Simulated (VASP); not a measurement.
A run of VASP 6.6.1:

INCAR

```
SYSTEM = Mo
PREC     = Accurate       ! precision mode
ENCUT    = 520            ! plane-wave cutoff, eV
EDIFF    = 1E-8           ! SCF threshold, eV
ISMEAR   = -1             ! smearing method
SIGMA    = 0.05           ! smearing width, eV
LREAL    = .False.        ! projectors in reciprocal space
LASPH    = .True.         ! aspherical terms in the spheres
NELM     = 80             ! most SCF steps
ALGO     = Normal         ! electronic algorithm
ISIF     = 2              ! what is computed and relaxed
LWAVE    = .False.        ! write WAVECAR
LCHARG   = .False.        ! write CHGCAR
GGA      = PE             ! functional
LEFG     = .True.       
NBANDS   = 21             ! bands
```

File KPOINTS:

```
regular mesh
0
Gamma
  11 11 11
  0 0 0
```

Contents of POSCAR:

```
Mo
1.0
    0.0000000000      2.8440351594      2.8440351594
    2.8440351594      0.0000000000      2.8440351594
    2.8440351594      2.8440351594      0.0000000000
Mo
2
Direct
    0.0000000000      0.0000000000      0.0000000000
    0.2500000000      0.2500000000      0.2500000000
```

Potentials or basis: VASP PAW PBE potentials, release 64 (Mo_sv).

Command:

```sh
$ cat potpaw_PBE.64/Mo_sv/POTCAR > POTCAR
$ mpirun -np 1 vasp_std > vasp.out
```

Hardware: 1 thread of Intel Xeon 8259CL, on a shared host.

Problem. Estimate the wall time of this run.

Solution. Wall time 83 s on 1 thread of Intel Xeon 8259CL, with other jobs on the host, peak memory 0.19 GiB. Counts: scf iterations 15, k points 56.
